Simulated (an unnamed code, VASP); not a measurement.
# One calculation of NbC, two programs

Contents of INCAR:

```
PREC     = Accurate       # precision mode
ENCUT    = 600            # plane-wave cutoff, eV
EDIFF    = 1E-6           # SCF threshold, eV
ISMEAR   = -1             # smearing method
SIGMA    = 0.03           # smearing width, eV
LREAL    = F              # projectors in reciprocal space
LASPH    = T              # aspherical terms in the spheres
NELM     = 120            # most SCF steps
ALGO     = Normal         # electronic algorithm
ISIF     = 2              # what is computed and relaxed
LWAVE    = F              # write WAVECAR
LCHARG   = F              # write CHGCAR
GGA      = PE             # functional
NBANDS   = 16             # bands
GGA_COMPAT= F
```

Contents of KPOINTS:

```
regular mesh
0
Gamma
  6 6 6
```

Contents of POSCAR:

```
NbC
1.0
    0.0000000000      2.2345500000      2.2345500000
    2.2345500000      0.0000000000      2.2345500000
    2.2345500000      2.2345500000      0.0000000000
Nb C
1 1
Direct
    0.0000000000      0.0000000000      0.0000000000
    0.5000000000      0.5000000000      0.5000000000
```

input.yaml

```yaml
crystal:
  lattice:
    - [0.0, 2.23455, 2.23455]
    - [2.23455, 0.0, 2.23455]
    - [2.23455, 2.23455, 0.0]
  atoms:
    - { symbol: Nb, position: [0.0, 0.0, 0.0] }
    - { symbol: C, position: [0.5, 0.5, 0.5] }
kpoints:
  mp_grid: { grid: [6, 6, 6] }
scf:
  occupations: { method: fermi_dirac, width: 0.03 }
hamiltonian:
  xc: pbe
  pseudopotentials: { kind: all_electron, lapw: { basis_error: 0.002 } }
output:
  forces: true
  stress: true
  eigenvalues: true
```

Alike in both runs: task single point; functional PBE; k mesh 6 × 6 × 6; occupations fermi-dirac, width 0.03 eV; no spin polarisation.

|  | VASP | unnamed code |
| --- | --- | --- |
| version | VASP 6.6.1 | unnamed code |
| potentials or method | VASP PAW PBE potentials, release 64 (Nb_sv, C), cutoff 600 eV | all-electron LAPW, scalar-relativistic |

VASP gave:

| Quantity | Value |
| --- | --- |
| gap on the k mesh at the Fermi level (eV) | none |
| pressure (GPa) | 2.3 |

Task: Which values does the unnamed code return?

Result: gap on the k mesh at the Fermi level (eV): none; pressure (GPa): 2.9.

A gap of «none» marks a metal or a gap that the smearing closes. The unnamed code ran all-electron here, and VASP with PAW potentials.

The k mesh is coarse, so the values compare programs but aren't converged. Noted on the unnamed code's run: the k mesh is thin for a metal, which can move the energy by tens of meV per atom.

Time and hardware:

- unnamed code: 2.9 s of wall time on 1 thread of an Arm Neoverse V1, started by `dft run input.yaml --threads 1 --pin off --max-ram 3072MiB --backend cpu --events-out ev --progress --plain --runs-dir out`.

Each run was timed once on a shared host, so it is rough. A time includes anything else that the run computed. The unnamed code was a development build. These times show the scale of the cost.
